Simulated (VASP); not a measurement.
Input of a VASP 6.6.1 run:

The input INCAR:

```
SYSTEM = PtSeS
  PREC = Accurate
  ENCUT = 400
  EDIFF = 1E-6
  ISMEAR = 0
  SIGMA = 0.1
  LREAL = .FALSE.
  LASPH = .TRUE.
  NELM = 120
  ALGO = Normal
  ISIF = 2
  LWAVE = .FALSE.
  LCHARG = .TRUE.
  LDIPOL = .TRUE.
  IDIPOL = 3
  DIPOL = 0.5 0.5 0.500
  GGA = PE
  IVDW = 12
  LELF = .TRUE.
  LVHAR = .TRUE.
  LVACPOTAV = .TRUE.
  NBANDS = 18
  GGA_COMPAT = .FALSE.
  NELMDL = -8
```

File KPOINTS:

```
Automatic mesh
0
G
  15 15 1
  0 0 0
```

The input POSCAR:

```
PtSeS
1.0
    3.7207524498      0.0000000000      0.0000000000
   -1.8603762249      3.2222661427      0.0000000000
    0.0000000000      0.0000000000     32.0000000000
Pt S Se
1 1 1
Direct
    0.0000000000      0.0000000000      0.5022140626
    0.3333333333      0.6666666667      0.5402158962
    0.3333333333      0.6666666667      0.4575700413
```

Potentials or basis: VASP PAW PBE potentials, release 64 (Pt, S, Se).

Launch:

```bash
$ cat potpaw_PBE.64/Pt/POTCAR potpaw_PBE.64/S/POTCAR potpaw_PBE.64/Se/POTCAR > POTCAR
$ mpirun -np 1 vasp_std > vasp.out
```

Task: Estimate the largest force.

Result: 0.033 eV/Å.

Task: Estimate the work function of the upper face.

Result: 4.96 eV.

Task: What does it give for the dispersion energy per atom?

Result: -0.268 eV.

Forces in eV/Å, atoms in the order of the input:
```
Pt   0.000  0.000  0.015
S    0.000  0.000 -0.033
Se   0.000  0.000  0.018
```

Caveat: the cell differs from its parent crystal (biaxial strain +0.070, then relaxed in part).

Cost: the PBE+D3(BJ) single point behind this (3 atoms in its input) took 3.2 min on one MPI rank of Intel Xeon (Emerald Rapids). The host was shared, so the time is rough.
